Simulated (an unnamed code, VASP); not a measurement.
**AlInAsP3 in VASP and in the unnamed code**

```
CELL_PARAMETERS angstrom
4.90804 0.00000 0.00000
-2.45402 4.25049 0.00000
0.00000 0.00000 6.93063
ATOMIC_POSITIONS crystal
Al 0.00000 0.00000 0.00000
In 0.33333 0.66667 0.00000
P 0.66667 0.33333 0.65461
P 0.66667 0.33333 0.34539
P 0.33333 0.66667 0.50000
As 0.66667 0.33333 0.00000
```

Alike in both runs: functional PBE; k mesh 12 × 12 × 6; occupations gaussian, width 0.1 eV; no spin polarisation.

The unnamed code relaxed the structure, and its values are those at the end. VASP's run is a single point on that final structure, the one shown.

|  | VASP | unnamed code |
| --- | --- | --- |
| version | VASP 6.6.1 | unnamed code |
| potentials or method | VASP PAW PBE potentials, release 64 (Al, In_d, P, As) | scalar-relativistic, plane waves, PAW |
| plane-wave cutoff (eV) | 500 | 420 |
| valence electrons in the cell | 36 | 46 |

VASP gave:

```
gap on the k mesh at the Fermi level (eV) : none
pressure (GPa)                            : 0.0
rms of the force components (eV/Å)        : 0.015
```

Question: Which values does the unnamed code return?

Answer: gap on the k mesh at the Fermi level (eV): none; pressure (GPa): 0.0; rms of the force components (eV/Å): 0.000.

A gap of «none» marks a metal or a gap that the smearing closes. VASP's potentials hold 36 valence electrons a cell and the unnamed code's 46, so a difference there can come from the potentials and not from the codes.

Time and hardware:

|  | VASP | unnamed code |
| --- | --- | --- |
| wall time | not given | 8.9 min |
| run on | 1 core | 1 thread |
| processor | Intel Xeon Platinum 8488C (Sapphire Rapids) | Intel Xeon at 2.5 GHz (Skylake/Cascade Lake) |
| launch command | `mpirun -np 1 vasp_std > vasp.out` | `dft run input.yaml --threads 1 --pin off --max-ram 2560MiB --backend cpu --events-out ev --progress --plain --runs-dir out` |

Each run was timed once on a host shared with other jobs, which can slow it. The unnamed code's time covers its whole relaxation, of 7 steps. The unnamed code was a development build. These times show the scale of the cost.
